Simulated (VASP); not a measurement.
The system is Be2CdS3.

```
CELL_PARAMETERS angstrom
4.39673 0.00000 0.00000
-2.19836 3.80768 0.00000
0.00000 0.00000 7.92956
ATOMIC_POSITIONS crystal
Be 0.00000 0.00000 0.78786
Be 0.00000 0.00000 0.21214
Cd 0.66667 0.33333 0.00000
S 0.19397 0.80603 0.00000
S 0.19397 0.38794 0.00000
S 0.61206 0.80603 0.00000
```

The cell was generated, and may not be a known phase.

| Quantity | Value |
| --- | --- |
| Program | VASP 6.6.1 |
| Task | relaxation of cell and atoms |
| Functional | PBE |
| Potentials or basis | VASP PAW PBE potentials, release 64 (Be, Cd, S) |
| Cutoff | 600 eV |
| k mesh | 3 × 3 × 2 |
| Occupations | gaussian, width 0.15 eV |
| Spin | no spin polarisation |

At the start: pressure 53.5 GPa; volume 22.13 Å³/atom.

Q: How do energy, volume and symmetry change on relaxing?

A: Over 16 steps the energy falls by 3321.0 meV/atom and the volume is 34.26 Å³/atom (+54.9 %); space group P-6m2 (No. 187, to 0.1 Å) before and after.

Step by step:
```
step  energy change (eV)  largest force (eV/Å)  pressure (GPa)  volume (Å³)
   1              0.0000               10.5174           53.50       132.75
   2            -15.5377                2.6279           -2.53       310.08
   3            -16.2426                2.0895            0.78       215.93
   4            -16.0686                2.1209           -1.60       258.59
   5            -16.2238                2.0892           -1.04       241.42
   6            -16.2629                2.0716           -0.60       233.23
   7            -17.5827                2.2355           -1.53       231.60
   8            -19.3553                2.2634           -3.51       219.56
   9            -19.3056                2.3878           -3.23       224.72
  10            -19.4294                2.1140           -3.37       222.89
  11            -19.5852                3.0386            1.04       199.95
  12            -19.8357                1.0558           -1.13       209.08
  13            -19.8363                1.0402           -1.05       208.70
  14            -19.9215                0.0245            0.25       204.68
  15            -19.9228                0.1053            0.09       205.12
  16            -19.9258                0.0625            0.10       205.57
```

Final structure:
```yaml
crystal:
  lattice:
    - [6.28658, 0.00000, 0.00000]
    - [-3.14329, 5.44434, 0.00000]
    - [0.00000, 0.00000, 6.00614]
  atoms:
    - { symbol: Be, position: [0.00000, 0.00000, 0.84153] }
    - { symbol: Be, position: [0.00000, 0.00000, 0.15847] }
    - { symbol: Cd, position: [0.66667, 0.33333, 0.00000] }
    - { symbol: S, position: [0.16436, 0.83564, 0.00000] }
    - { symbol: S, position: [0.16436, 0.32871, 0.00000] }
    - { symbol: S, position: [0.67129, 0.83564, 0.00000] }
```

Caveat: the k points lie up to 0.52 Å⁻¹ apart in the final cell; the volume moved by over 15 % at a fixed basis, so the end points are rough; the relaxation stopped at a loose force limit of 0.08 eV/Å, so its end isn't a converged minimum.

The PBE cell relaxation behind this (6 atoms in its input) took 5.9 min on one MPI rank of Intel Xeon (Emerald Rapids). Command: `mpirun -np 1 vasp_std > vasp.out`. The host was shared with other jobs, which can slow a run.
